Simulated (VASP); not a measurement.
## RaF2: single point with PBE

The system is RaF2.

```
Ra F
1.0
     0.00000    3.18400    3.18400
     3.18400    0.00000    3.18400
     3.18400    3.18400    0.00000
Ra F
1 2
Cartesian
  0.0000 0.0000 0.0000
  1.5920 1.5920 1.5920
  4.7760 4.7760 4.7760
```

```yaml
Program: VASP 6.6.1
Task: single point
Functional: PBE
Potentials_or_basis: VASP PAW PBE potentials, release 64 (Ra_sv, F)
Cutoff: 520 eV
k_mesh: 8 × 8 × 8
Occupations: fermi-dirac, width 0.02 eV
Spin: no spin polarisation
Dipole_correction: no
k_mesh_for_the_DOS: 12 × 12 × 12
Occupations_for_the_DOS: tetrahedron
Further_INCAR_settings: ALGO = Normal; EDIFF = 1e-06
```

The valence electrons inside the program's atomic spheres are Ra 7.52; F 6.09.

Levels at points of the mesh, in eV from the valence-band top:
```
           k point  band 8  band 9  band 10  band 11  band 12  band 13  band 14  band 15  band 16
(0.00, 0.00, 0.00)   -1.45   -1.45    -0.17    -0.17    -0.17     6.05     9.80     9.80    11.91
(0.50, 0.00, 0.00)   -1.09   -0.79    -0.29    -0.13    -0.13     8.99     9.28     9.59     9.59
(0.50, 0.50, 0.00)   -0.45   -0.45    -0.31    -0.14    -0.14     7.26     9.37    11.64    12.67
```

It took 100 s on 1 thread of Intel(R) Xeon(R) Platinum 8259CL CPU @ 2.50GHz (Skylake/Cascade Lake), on a shared host, peak memory 0.26 GiB.

Caveat: spin-orbit coupling is left out, which moves the levels of the heavy elements.
